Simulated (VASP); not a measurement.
# Ag in VASP: notebook, part 2 of 2

VASP 6.6.1.

**3. Single point, PBE (xy shear strain of +1.5 %)**

INCAR

```
SYSTEM = Ag
PREC     = Accurate       ! precision mode
ENCUT    = 500            ! plane-wave cutoff, eV
EDIFF    = 1E-6           ! SCF threshold, eV
ISMEAR   = -1             ! smearing method
SIGMA    = 0.08           ! smearing width, eV
LREAL    = .FALSE.        ! projectors in reciprocal space
LASPH    = .TRUE.         ! aspherical terms in the spheres
NELM     = 120            ! most SCF steps
ALGO     = Normal         ! electronic algorithm
ISIF     = 2              ! what is computed and relaxed
LWAVE    = .FALSE.        ! write WAVECAR
LCHARG   = .FALSE.        ! write CHGCAR
GGA      = PE             ! functional
NBANDS   = 12             ! bands
GGA_COMPAT= .FALSE.
```

KPOINTS

```
regular mesh
0
G
  16 16 16
  0 0 0
```

POSCAR

```
Ag
1.0
    0.0155578941      2.0743858838      2.0743858838
    2.0743858838      0.0155578941      2.0743858838
    2.0899437779      2.0899437779      0.0000000000
Ag
1
Direct
    0.0000000000      0.0000000000      0.0000000000
```

Potentials or basis: VASP PAW PBE potentials, release 64 (Ag).

Command:

```
$ cat potpaw_PBE.64/Ag/POTCAR > POTCAR
$ mpirun -np 1 vasp_std > vasp.out
```

OUTCAR:

```text
SYSTEM = Ag
   PREC = Accurate
   ENCUT = 500
   EDIFF = 1E-6
   ISMEAR = -1
   LREAL = .FALSE.
   LASPH = .TRUE.
   NELM = 120
   ISIF = 2
   GGA = PE

 ion  position               nearest neighbor table
   1  0.000  0.000  0.000-

  LATTYP: Found a body centered orthorhombic cell.
 ALAT       =     2.9116224656
 B/A-ratio  =     1.0151133501
 C/A-ratio  =     1.4249003147

  Lattice vectors:

 A1 = (   2.0743858838,   0.0155578941,  -2.0743858838)
 A2 = (  -2.0743858838,  -0.0155578941,  -2.0743858838)
 A3 = (   0.0155578941,   2.0743858838,   2.0743858838)

Analysis of symmetry for initial positions (statically):
=====================================================================
 Subroutine PRICEL returns:
 Original cell was already a primitive cell.

 Routine SETGRP: Setting up the symmetry group for a
 body centered orthorhombic supercell.

 Subroutine GETGRP returns: Found  8 space group operations
 (whereof  8 operations were pure point group operations)
 out of a pool of  8 trial point group operations.

The static configuration has the point symmetry D_2h.

Analysis of symmetry for dynamics (positions and initial velocities):
=====================================================================
 Subroutine PRICEL returns:
 Original cell was already a primitive cell.

 Routine SETGRP: Setting up the symmetry group for a
 body centered orthorhombic supercell.

 Subroutine GETGRP returns: Found  8 space group operations
 (whereof  8 operations were pure point group operations)
 out of a pool of  8 trial point group operations.

The dynamic configuration has the point symmetry D_2h.

 Subroutine INISYM returns: Found  8 space group operations
 (whereof  8 operations are pure point group operations),
 and found     1 'primitive' translations

----------------------------------------------------------------------------------------

                                     Primitive cell

  volume of cell :      17.8515

[... 109 lines left out ...]
  Thomas-Fermi vector in A             =   2.516775
   LORBIT       =      0    0 simple, 1 ext, 2 COOP (PROOUT), +10 PAW based schemes
   GGA     = PE    functional components
   LHFCALC =     F    Hartree Fock is set to
   AEXX    =    0.0000 exact exchange contribution
   IVDW    =     0    specifies the selected vdW correction
   LEPSILON=     F    determine dielectric tensor
   LRPA    =     F    only Hartree local field effects (RPA)
 non-spin polarized calculation
  energy-cutoff  :      500.00
  volume of cell :       17.85
 maximum number of plane-waves:       468
 NGX is ok and might be reduce to    24
   NGX = 11   NGY = 11   NGZ = 11

 number of electron      11.0000000 magnetization

 Free energy of the ion-electron system (eV)
  ---------------------------------------------------
  ext. energy  EPLUGINS =         0.00000000
  ---------------------------------------------------
  free energy    TOTEN  =        -2.72139732 eV

  energy without entropy =       -2.71593248  energy(sigma->0) =       -2.71866490

 E-fermi :   7.7793     XC(G=0): -11.9375

 val. band max:        7.7419602597   @ k =   0.5000   0.4375   0.3125
 cond. band min:       7.7832486864   @ k =   0.5000   0.0625   0.0000
 fundamental gap:      0.0412884267
 Fermi energy:         7.7793078839

 k-point     1 :       0.0000    0.0000    0.0000
  band No.  band energies     occupation
      1       0.3718      2.00000
      2       3.1192      2.00000
      3       3.1597      2.00000
      4       3.2089      2.00000
      5       4.1173      2.00000
      6       4.1181      2.00000
      7      23.7170      0.00000
      8      26.7799      0.00000
      9      27.0427      0.00000
     10      27.2885      0.00000
     11      31.6993      0.00000
     12      32.3635      0.00000
[... 331 lines left out ...]
 k-point    24 :      -0.0625    0.0625    0.0000
  band No.  band energies     occupation
      1       0.6873      2.00000
      2       3.1230      2.00000
      3       3.1959      2.00000
      4       3.2765      2.00000
      5       4.0381      2.00000
      6       4.1301      2.00000
      7      23.7266      0.00000
      8      25.2416      0.00000
      9      26.3276      0.00000
     10      27.3621      0.00000
     11      30.7419      0.00000
     12      32.3149      0.00000

 [... further k-points ...]
[... 5 lines left out ...]
  --------------------------------------------------------------------------------------
  -------------------------------------------------------------------------------------
  Total       -0.0093877     -0.0093877     -0.0111351     -0.0748647      0.0000000      0.0000000
  in kB       -0.8425513     -0.8425513     -0.9993761     -6.7191330      0.0000000      0.0000000
  external PRESSURE =      -0.8948262 kB  Pullay stress =       0.0000000 kB

 VOLUME and BASIS-vectors are now :
 -----------------------------------------------------------------------------
  energy-cutoff  :      500.00
  volume of cell :       17.85
      direct lattice vectors                 reciprocal lattice vectors
     0.015557894  2.074385884  2.074385884    -0.242856617  0.242856617  0.241035192
     2.074385884  0.015557894  2.074385884     0.242856617 -0.242856617  0.241035192
     2.089943778  2.089943778  0.000000000     0.239240885  0.239240885 -0.241035192

 POSITION                                       TOTAL-FORCE (eV/Angst)
 -----------------------------------------------------------------------------------
      0.00000      0.00000      0.00000         0.000000      0.000000      0.000000
 -----------------------------------------------------------------------------------
    total drift:                               -0.000000      0.000000     -0.000000

  FREE ENERGIE OF THE ION-ELECTRON SYSTEM (eV)
  ---------------------------------------------------
  free  energy   TOTEN  =        -2.7213973217 eV

  energy  without entropy=       -2.7159324751  energy(sigma->0) =       -2.71866490
```

OSZICAR:

```text
N       E                     dE             d eps       ncg     rms          rms(c)
DAV:   1     0.511786058229E+02    0.51179E+02   -0.53195E+03 14996   0.796E+02
DAV:   2    -0.217422691289E+01   -0.53353E+02   -0.50364E+02 17220   0.190E+02
DAV:   3    -0.295988958474E+01   -0.78566E+00   -0.78523E+00 17568   0.245E+01
DAV:   4    -0.296231477457E+01   -0.24252E-02   -0.24251E-02 17224   0.143E+00
DAV:   5    -0.296233469817E+01   -0.19924E-04   -0.19924E-04 17748   0.117E-01    0.464E+00
DAV:   6    -0.273032888647E+01    0.23201E+00   -0.94383E-01 16244   0.863E+00    0.307E+00
DAV:   7    -0.272388438075E+01    0.64445E-02   -0.76448E-03 17324   0.832E-01    0.176E+00
DAV:   8    -0.272138358778E+01    0.25008E-02   -0.69925E-04 16756   0.203E-01    0.791E-02
DAV:   9    -0.272139219197E+01   -0.86042E-05   -0.86627E-06 17596   0.216E-02    0.252E-02
DAV:  10    -0.272139767635E+01   -0.54844E-05   -0.41269E-06 16884   0.192E-02    0.483E-03
DAV:  11    -0.272139732172E+01    0.35464E-06   -0.80337E-08  9372   0.238E-03
   1 F= -.27213973E+01 E0= -.27186649E+01  d E =-.546485E-02
```

stdout:

```text
POSCAR found type information on POSCAR Ag
 POSCAR found :  1 types and       1 ions
 scaLAPACK will be used
 LDA part: xc-table for (Slater+PW92), standard interpolation
 POSCAR, INCAR and KPOINTS ok, starting setup
 FFT: planning ... GRIDC
 FFT: planning ... GRID_SOFT
 FFT: planning ... GRID
 WAVECAR not read
 entering main loop
```

Wall time 62 s (1 thread of Intel Xeon 8481C, shared host); peak memory 0.24 GiB.

Results:

```yaml
Free_energy: -2.7214 eV
Pressure: -0.1 GPa
Band_gap_on_the_k_mesh: zero (an odd number of electrons rules out a gap without spin polarisation)
```

Stress tensor (GPa, compression positive):
```
-0.08 -0.67  0.00
-0.67 -0.08  0.00
 0.00  0.00 -0.10
```

Caveat: the cell differs from its parent crystal (xy shear strain of +1.5 %).

**4. Single point, PBE**

This run uses another cell than the first one, of 17.85 Å³/atom.

INCAR

```
PREC = Accurate
ENCUT = 500
EDIFF = 1E-6
ISMEAR = -5
SIGMA = 0.1
LREAL = False
LASPH = True
NELM = 120
ALGO = Normal
ISIF = 2
LWAVE = False
LCHARG = True
GGA = PE
LELF = True
LVHAR = True
NBANDS = 12
GGA_COMPAT = False
```

KPOINTS

```
Automatic mesh
0
Gamma
  16 16 16
```

POSCAR

```
Ag
1.0
    0.0000000000      2.0743858838      2.0743858838
    2.0743858838      0.0000000000      2.0743858838
    2.0743858838      2.0743858838      0.0000000000
Ag
1
Direct
    0.0000000000      0.0000000000      0.0000000000
```

Command:

```
$ cat potpaw_PBE.64/Ag/POTCAR > POTCAR
$ mpirun -np 1 vasp_std > vasp.out
```

Run time: 12 s. Hardware: 1 thread of Intel Xeon 8481C, shared host; peak memory 0.16 GiB.

Results (log left out):

| Quantity | Value |
| --- | --- |
| Free energy | -2.7184 eV |
| Pressure | -0.2 GPa |
| Band gap on the k mesh | zero (an odd number of electrons rules out a gap without spin polarisation) |

Levels at points of the mesh, in eV from the Fermi level:
```
           k point  band 2  band 3  band 4  band 5  band 6  band 7  band 8  band 9  band 10  band 11
(0.00, 0.00, 0.00)   -4.70   -4.70   -4.70   -3.75   -3.75   15.86   19.17   19.17    19.17    23.87
(0.50, 0.00, 0.00)   -4.72   -4.72   -3.02   -3.02   -0.33    3.30   15.09   17.34    17.34    22.15
(0.50, 0.50, 0.00)   -6.08   -3.05   -2.82   -2.82    1.59    6.34   10.38   10.38    16.59    16.61
```

Caveat: tetrahedron occupations give inexact forces and stress in metals.

**5. Single point, PBE**

This run uses another cell than the first one, of 17.85 Å³/atom.

INCAR

```
SYSTEM = Ag
PREC = Accurate
ENCUT = 500
EDIFF = 1E-6
ISMEAR = 1
SIGMA = 0.15
LREAL = .FALSE.
LASPH = .TRUE.
NELM = 120
ALGO = Normal
ISIF = 2
LWAVE = .FALSE.
LCHARG = .TRUE.
GGA = PE
LELF = .TRUE.
LVHAR = .TRUE.
NBANDS = 12
GGA_COMPAT = .FALSE.
```

KPOINTS

```
Automatic mesh
0
G
  16 16 16
  0 0 0
```

POSCAR is that of step 4.

Command:

```
$ cat potpaw_PBE.64/Ag/POTCAR > POTCAR
$ mpirun -np 1 vasp_std > vasp.out
```

Run time: 16 s. Hardware: 1 thread of Intel Xeon 8481C, shared host; peak memory 0.16 GiB.

It converged, with:

```
Free energy            : -2.7192 eV
Pressure               : -0.1 GPa
Band gap on the k mesh : zero (an odd number of electrons rules out a gap without spin polarisation)
```

Levels at points of the mesh, in eV from the Fermi level:
```
           k point  band 2  band 3  band 4  band 5  band 6  band 7  band 8  band 9  band 10  band 11
(0.00, 0.00, 0.00)   -4.60   -4.60   -4.60   -3.65   -3.65   15.96   19.27   19.27    19.27    23.97
(0.50, 0.00, 0.00)   -4.62   -4.62   -2.91   -2.91   -0.23    3.40   15.19   17.44    17.44    22.25
(0.50, 0.50, 0.00)   -5.98   -2.94   -2.72   -2.72    1.69    6.44   10.48   10.48    16.69    16.71
```

**6. Overview**

```tsv
task	cell	smearing	gap on the mesh (eV)	pressure (GPa)
relaxation of cell and atoms	relaxed from a = 2.770 Å, angles 60.0°, 1 atom	fermi-dirac 0.08 eV	none	0.0
single point	a = 2.934, b = 2.934, c = 2.956 Å, angles 59.8, 59.8, 59.5°, 1 atom	fermi-dirac 0.08 eV	none	-0.1
single point	a = 2.934 Å, angles 60.0°, 1 atom	tetrahedron	none	-0.2
single point	a = 2.934 Å, angles 60.0°, 1 atom	methfessel-paxton 0.15 eV	none	-0.1
```

Alike in all rows: level PBE; potentials or basis VASP PAW PBE potentials, release 64 (Ag); no spin polarisation; k mesh 16 × 16 × 16; cutoff (eV) 500.

Caveats: the volume moved by over 15 % at a fixed basis, so the end points are rough (at least some runs); tetrahedron occupations give inexact forces and stress in metals (at least some runs).

Total energies depend on the potentials used, so only differences within one code and one set of settings carry meaning.

The gap in the log of VASP goes by the Fermi energy; the results here count the filled bands.